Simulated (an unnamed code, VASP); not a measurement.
Si8O15 in VASP and in the unnamed code

The input INCAR:

```
PREC = Accurate
ENCUT = 520
EDIFF = 1E-6
ISMEAR = -1
SIGMA = 0.01
LREAL = False
LASPH = True
NELM = 120
ALGO = Normal
ISIF = 2
LWAVE = False
LCHARG = True
GGA = PE
LELF = True
LVHAR = True
NBANDS = 78
GGA_COMPAT = False
```

The input KPOINTS:

```
regular mesh
0
Gamma
  1 1 1
```

POSCAR

```
Si8O15
1.0
    0.0000000000      5.0813926894      7.0944098913
    5.0813926894      0.0000000000      7.0944098913
    5.0813926894      5.0813926894      0.0000000000
Si O
8 15
Direct
    0.2681017822      0.2310190363      0.4613857882
    0.7462035096      0.7415623096      0.9877237859
    0.1018434385      0.6490351988      0.1216140918
    0.5872861537      0.1541577280      0.6423515346
    0.4131967586      0.8104671061      0.4032181542
    0.8954011636      0.3562771330      0.8571894713
   -0.0085624253     -0.0021932660      0.2836682204
    0.4730750267      0.5504660154      0.7310993722
    0.0858489808      0.2517665076      0.6658740585
    0.6052711609      0.7024295637      0.2100915717
    0.4992334951      0.3452726102      0.7361630213
    1.0283109418      0.7930999245      0.2718127315
    0.4223891135      0.2479354122      0.5073302466
    0.9031238321      0.7592011856      1.0270229169
    0.1999087432      0.9226796977      0.3318617590
    0.6815044781      0.4677296919      0.7896586032
   -0.0692651637      0.1763593053      0.0701230866
    0.4048366249     -0.0006663588      0.4160064116
    0.8859525756      0.5381673517      0.8857729542
    0.2804179240      0.6541883236      0.9248109155
    0.8098720295      0.0868824492      0.4855409522
    0.1758518862      0.4146643371      0.2581737855
    0.6048800446      0.9582933463      0.8296898764
```

Input for the unnamed code:

```yaml
crystal:
  checkpoint: "../q0.relax.run"
  host: checkpoint
basis:
  ecutwfc: 420
  xc_grid: 2
hamiltonian:
  xc: pbe
  pseudopotentials: { kind: paw, paw: { folder: soft_1 } }
kpoints:
  mp_grid: { grid: [1, 1, 1] }
scf:
  occupations: { method: fermi_dirac, width: 0.01 }
  max_iter: 80
output:
  forces: true
  eigenvalues: true
  charged_corrections:
    epsilon: 2.24
    static_epsilon: [4.12, 4.12, 3.93]
    defect_position: [0.51392, 0.660713, 0.580319]
checkpoint:
  read: "../q0.relax.run"
  write: "../q0.s3.run"
  compress: false
  write_wavefunctions: false
  write_every: 100000
```

Alike in both runs: task single point; functional PBE; k mesh 1 × 1 × 1; occupations fermi-dirac, width 0.01 eV; no spin polarisation.

```csv
,VASP,unnamed code
version,VASP 6.6.1,unnamed code
potentials or method,"VASP PAW PBE potentials, release 64 (Si, O)",plane-wave PAW DFT
plane-wave cutoff (eV),520,420
valence electrons in the cell,122,122
```

VASP gave:

```
rms of the force components (eV/Å) : 0.019
```

What did the unnamed code give for the same quantities?

rms of the force components (eV/Å): 0.021.

Atom by atom the forces differ by 0.010 eV/Å (rms over components). The functional is the same, so the differences come from potentials, cutoffs and numerics.

The k mesh is coarse, so the values compare programs but aren't converged.

Run times:

- unnamed code: 0.53 s of wall time on 8 threads of an Intel Xeon 6975P-C (Granite Rapids), started by `dft run input.yaml --threads 8 --pin off --max-ram 19783MiB --backend cpu --events-out ev --progress --plain --runs-dir out`.

Each time is that of a single run on a shared host, so it is rough. A time includes anything else that the run computed. The unnamed code was a development build. These times show the scale of the cost.
